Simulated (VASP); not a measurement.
# K (Im-3m) in VASP: further runs, part 2 of 2

VASP 6.6.1. Earlier steps stand in the parts before.

## Step 3: Relaxation of cell and atoms, PBEsol, target pressure 1.1 GPa, at which the enthalpy is minimised

INCAR reads:

```
PREC = Accurate
ENCUT = 500
EDIFF = 1E-7
ISMEAR = -1
SIGMA = 0.08
LREAL = F
LASPH = T
NELM = 120
ALGO = Normal
ISIF = 3
LWAVE = F
LCHARG = F
GGA = PS
IBRION = 2
NSW = 32
EDIFFG = -0.005
PSTRESS = 11.0
GGA_COMPAT = F
NELMIN = 4
```

KPOINTS reads:

```
regular mesh
0
Gamma
  11 11 11
```

POSCAR reads:

```
K
1.0
   -2.4369884877      2.4369884877      2.4369884877
    2.4369884877     -2.4369884877      2.4369884877
    2.4369884877      2.4369884877     -2.4369884877
K
1
Direct
    0.0000000000      0.0000000000      0.0000000000
```

Potentials or basis: VASP PAW PBE potentials, release 64 (K_sv).

Launch:

```sh
$ cat potpaw_PBE.64/K_sv/POTCAR > POTCAR
$ mpirun -np 1 vasp_std > vasp.out
```

OUTCAR:

```text
PREC = Accurate
   ENCUT = 500
   EDIFF = 1E-7
   ISMEAR = -1
   LREAL = F
   LASPH = T
   NELM = 120
   ISIF = 3
   GGA = PS
   IBRION = 2
   NSW = 32
   EDIFFG = -0.005
   PSTRESS = 11.0
   NELMIN = 4

 ion  position               nearest neighbor table
   1  0.000  0.000  0.000-

  LATTYP: Found a body centered cubic cell.
 ALAT       =     4.8739769754

  Lattice vectors:

 A1 = (  -2.4369884877,   2.4369884877,   2.4369884877)
 A2 = (   2.4369884877,  -2.4369884877,   2.4369884877)
 A3 = (   2.4369884877,   2.4369884877,  -2.4369884877)

Analysis of symmetry for initial positions (statically):
=====================================================================
 Subroutine PRICEL returns:
 Original cell was already a primitive cell.

 Routine SETGRP: Setting up the symmetry group for a
 body centered cubic supercell.

 Subroutine GETGRP returns: Found 48 space group operations
 (whereof 48 operations were pure point group operations)
 out of a pool of 48 trial point group operations.

The static configuration has the point symmetry O_h .

Analysis of symmetry for dynamics (positions and initial velocities):
=====================================================================
 Subroutine PRICEL returns:
 Original cell was already a primitive cell.

 Routine SETGRP: Setting up the symmetry group for a
 body centered cubic supercell.

 Subroutine GETGRP returns: Found 48 space group operations
 (whereof 48 operations were pure point group operations)
 out of a pool of 48 trial point group operations.

The dynamic configuration has the point symmetry O_h .

 Subroutine INISYM returns: Found 48 space group operations
 (whereof 48 operations are pure point group operations),
 and found     1 'primitive' translations

----------------------------------------------------------------------------------------

                                     Primitive cell

  volume of cell :      57.8922
[... 110 lines left out ...]
  Thomas-Fermi vector in A             =   2.000606
   LORBIT       =      0    0 simple, 1 ext, 2 COOP (PROOUT), +10 PAW based schemes
   GGA     = PS    functional components
   LHFCALC =     F    Hartree Fock is set to
   AEXX    =    0.0000 exact exchange contribution
   IVDW    =     0    specifies the selected vdW correction
   LEPSILON=     F    determine dielectric tensor
   LRPA    =     F    only Hartree local field effects (RPA)
 conjugate gradient relaxation of ions
 non-spin polarized calculation
  energy-cutoff  :      500.00
  volume of cell :       57.89
 maximum number of plane-waves:      1490
   NGX = 15   NGY = 15   NGZ = 15

 number of electron       9.0000000 magnetization

 Free energy of the ion-electron system (eV)
  ---------------------------------------------------
  ext. energy  EPLUGINS =         0.00000000
  ---------------------------------------------------
  free energy    TOTEN  =        -1.10367483 eV

  energy without entropy =       -1.08997693  energy(sigma->0) =       -1.09682588

 E-fermi :   0.4358     XC(G=0):  -6.3310

 val. band max:        0.4012417601   @ k =  -0.3636   0.4545   0.0909
 cond. band min:       0.5221053915   @ k =   0.1818   0.1818   0.1818
 fundamental gap:      0.1208636314
 Fermi energy:         0.4358097285

 k-point     1 :       0.0000    0.0000    0.0000
  band No.  band energies     occupation
      1     -31.4615      2.00000
      2     -14.9425      2.00000
      3     -14.9425      2.00000
      4     -14.9425      2.00000
      5      -2.1036      2.00000
      6       4.9177      0.00000
      7       4.9177      0.00000
      8       4.9177      0.00000
[... 243 lines left out ...]
 k-point    24 :       0.3636    0.1818    0.0909
  band No.  band energies     occupation
      1     -31.4480      2.00000
      2     -15.0703      2.00000
      3     -15.0120      2.00000
      4     -14.9669      2.00000
      5       1.3753      0.00002
      6       1.4688      0.00000
      7       2.7621      0.00000
      8       5.4204      0.00000

 [... further k-points ...]

------------------------ aborting loop because EDIFF is reached ----------------------------------------

  FORCE on cell =-STRESS in cart. coord.  units (eV):
  Direction    XX          YY          ZZ          XY          YZ          ZX
  --------------------------------------------------------------------------------------
  -------------------------------------------------------------------------------------
  Total        0.3936183      0.3936183      0.3936183      0.0000000      0.0000000      0.0000000
  in kB       10.8934502     10.8934502     10.8934502      0.0000000      0.0000000      0.0000000
  external PRESSURE =      -0.1065498 kB  Pullay stress =      11.0000000 kB

 VOLUME and BASIS-vectors are now :
 -----------------------------------------------------------------------------
  energy-cutoff  :      500.00
  volume of cell :       57.89
      direct lattice vectors                 reciprocal lattice vectors
    -2.436988488  2.436988488  2.436988488     0.000000000  0.205171261  0.205171261
     2.436988488 -2.436988488  2.436988488     0.205171261  0.000000000  0.205171261
     2.436988488  2.436988488 -2.436988488     0.205171261  0.205171261  0.000000000

 POSITION                                       TOTAL-FORCE (eV/Angst)
 -----------------------------------------------------------------------------------
      0.00000      0.00000      0.00000        -0.000000      0.000000      0.000000
 -----------------------------------------------------------------------------------
    total drift:                                0.000000      0.000000     -0.000000

  FREE ENERGIE OF THE ION-ELECTRON SYSTEM (eV)
  ---------------------------------------------------
  free  energy   TOTEN  =        -1.1036748279 eV

  energy  without entropy=       -1.0899769334  energy(sigma->0) =       -1.09682588

  enthalpy is  TOTEN    =        -0.7062065009 eV   P V=        0.3974683270

 reached required accuracy - stopping structural energy minimisation
```

OSZICAR:

```text
N       E                     dE             d eps       ncg     rms          rms(c)
DAV:   1     0.459606983240E+02    0.45961E+02   -0.37683E+03   896   0.863E+02
DAV:   2     0.161649060212E+00   -0.45799E+02   -0.45669E+02   912   0.223E+02
DAV:   3    -0.108372322172E+01   -0.12454E+01   -0.12442E+01  1424   0.334E+01
DAV:   4    -0.110789360902E+01   -0.24170E-01   -0.24161E-01  1360   0.338E+00
DAV:   5    -0.110800924073E+01   -0.11563E-03   -0.11563E-03  1528   0.201E-01    0.266E+00
DAV:   6    -0.110446154327E+01    0.35477E-02   -0.58617E-03  1352   0.684E-01    0.175E+00
DAV:   7    -0.110374287966E+01    0.71866E-03   -0.95349E-03  1320   0.790E-01    0.124E-01
DAV:   8    -0.110366416553E+01    0.78714E-04   -0.92778E-04  1352   0.382E-01    0.331E-02
DAV:   9    -0.110367605672E+01   -0.11891E-04   -0.26002E-05  1432   0.447E-02    0.253E-02
DAV:  10    -0.110367510462E+01    0.95210E-06   -0.59550E-06  1408   0.223E-02    0.380E-03
DAV:  11    -0.110367483955E+01    0.26508E-06   -0.24170E-07  1320   0.568E-03    0.231E-04
DAV:  12    -0.110367482794E+01    0.11607E-07   -0.33208E-09   976   0.471E-04
   1 F= -.70620650E+00 E0= -.69935755E+00  d E =-.706207E+00
```

CONTCAR:

```text
K
   1.00000000000000
    -2.4369884876999999    2.4369884876999999    2.4369884876999999
     2.4369884876999999   -2.4369884876999999    2.4369884876999999
     2.4369884876999999    2.4369884876999999   -2.4369884876999999
  K
     1
Direct
     0.0000000000000000    0.0000000000000000    0.0000000000000000

  0.00000000E+00  0.00000000E+00  0.00000000E+00
```

It took 18 s on 1 thread of Intel Xeon (Emerald Rapids), shared host; peak memory 0.18 GiB.

Results:

- Free energy: -1.1037 eV
- Pressure after relaxing: 1.1 GPa
- Band gap on the k mesh: zero (an odd number of electrons rules out a gap without spin polarisation)

Final structure:
```
CELL_PARAMETERS angstrom
-2.43699 2.43699 2.43699
2.43699 -2.43699 2.43699
2.43699 2.43699 -2.43699
ATOMIC_POSITIONS crystal
K 0.00000 0.00000 0.00000
```

Caveat: the cell is relaxed towards a set pressure, so the run minimises the enthalpy, not the energy; the PAW data sets were made with another functional, which shifts forces and pressure a little.

The gap in the log of VASP goes by the Fermi energy; the results here count the filled bands.